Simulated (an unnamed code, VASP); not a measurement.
# YHg in VASP and in the unnamed code

```
Y Hg
1.0
     3.68200   -0.03682   -0.03682
    -0.03682    3.68200   -0.03682
    -0.03682   -0.03682    3.68200
Y Hg
1 1
Direct
  0.50000 0.50000 0.50000
  0.00000 0.00000 0.00000
```

Change from the starting cell: equal xy, yz and zx shear strains of -2 %.

Alike in both runs: task single point; functional LDA; k mesh 11 × 11 × 11; occupations fermi-dirac, width 0.08 eV; no spin polarisation.

```csv
,VASP,unnamed code
version,VASP 6.6.1,unnamed code
potentials or method,"VASP PAW LDA potentials, release 64 (Y_sv, Hg), cutoff 520 eV","all-electron LAPW, scalar-relativistic"
```

The unnamed code gave:

```
pressure (GPa)                                                : -3.4
traceless stress, the component that is largest in VASP (GPa) : 0.73
```

Task: Estimate VASP's values.

Result: Pressure (GPa): -3.2; traceless stress, the component that is largest in VASP (GPa): 0.76.

LDA's correlation is that of Perdew and Zunger in VASP and of Perdew and Wang (1992) in the unnamed code. The unnamed code ran all-electron here, and VASP with PAW potentials.

Neither program's run includes spin-orbit coupling.

Cost of the runs:

|  | VASP | unnamed code |
| --- | --- | --- |
| wall time | not given | 70 s |
| run on | 1 core | 1 thread |
| processor | Intel Xeon 6975P-C (Granite Rapids) | Arm Neoverse V2 |
| launch command | `mpirun -np 1 vasp_std > vasp.out` | `dft run input.yaml --threads 1 --pin off --max-ram 3072MiB --backend cpu --events-out ev --progress --plain --runs-dir out` |

Each run was timed once on a host shared with other jobs, which can slow it. A time includes anything else that the run computed. The unnamed code was a development build. These times show the scale of the cost.
